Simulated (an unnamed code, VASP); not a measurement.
Two plane-wave programs on SbP

```
Sb P
1.0
     4.13556    0.00000    0.00000
    -2.06778    3.58150    0.00000
     0.00000    0.00000    6.74097
Sb P
2 2
Direct
  0.33333 0.66667 0.00000
  0.66667 0.33333 0.50000
  0.33333 0.66667 0.37600
  0.66667 0.33333 0.87600
```

Alike in both runs: task relaxation of cell and atoms; functional PBE; k mesh 10 × 10 × 6; occupations fermi-dirac, width 0.05 eV; no spin polarisation.

|  | VASP | unnamed code |
| --- | --- | --- |
| version | VASP 6.6.1 | unnamed code |
| potentials or method | VASP PAW PBE potentials, release 64 (Sb, P) | PAW with the unnamed code's default frozen-core files, scalar-relativistic |
| plane-wave cutoff (eV) | 600 | 420 |
| valence electrons in the cell | 20 | 40 |

```tsv
	VASP	unnamed code	unnamed code less VASP
relaxed volume (Å³/atom)	28.99	29.02	+0.029
relaxed cell length with the largest relative difference (Å)	5.864	5.868	+0.0036
```

VASP's potentials hold 20 valence electrons a cell and the unnamed code's 40, so a difference there can come from the potentials and not from the codes.

Spin-orbit coupling is off throughout. Noted on VASP's run: the volume moved by over 15 %.
